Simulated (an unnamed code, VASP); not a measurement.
Two plane-wave programs on Ti3Br

```
Ti Br
1.0
     4.38364    0.00000    0.00000
     0.00000    4.38364    0.00000
     0.00000    0.00000    4.38364
Ti Br
3 1
Direct
  0.50000 0.00000 0.00000
  0.00000 0.50000 0.00000
  0.00000 0.00000 0.50000
  0.50000 0.50000 0.50000
```

Alike in both runs: task relaxation of cell and atoms; functional PBE; k mesh 4 × 4 × 4; occupations gaussian, width 0.1 eV; collinear spin.

|  | VASP | unnamed code |
| --- | --- | --- |
| version | VASP 6.6.1 | unnamed code |
| potentials or method | VASP PAW PBE potentials, release 64 (Ti_sv, Br), cutoff 600 eV | scalar-relativistic, plane waves, PAW |
| valence electrons in the cell | 43 | 43 |

```csv
,VASP,unnamed code,unnamed code less VASP
"gap on the k mesh at the Fermi level, each at its own relaxed structure (eV)",none,none,-
net moment per atom (μB),0.00,0.00,0.000
relaxed volume (Å³/atom),17.06,17.11,+0.052
relaxed cell length with the largest relative difference (Å),4.087,4.091,+0.0041
```

A gap of «none» marks a metal or a gap that the smearing closes. The unnamed code's warnings: seeded moment not kept.

Noted on VASP's run: the volume moved by over 15 %.

How long it took:

|  | VASP | unnamed code |
| --- | --- | --- |
| wall time | not given | 5.8 s |
| run on | 1 core | 1 thread |
| processor | Intel Xeon Platinum 8375C (Ice Lake) | AMD EPYC 9R45 (Zen 5) |
| launch command | `mpirun -np 1 vasp_std > vasp.out` | `dft run input.yaml --threads 1 --pin off --max-ram 2560MiB --backend cpu --events-out ev --progress --plain --runs-dir out` |

Each run was timed once on a shared host, so it is rough. The unnamed code's time covers its whole relaxation, of 5 steps. The unnamed code was a development build.
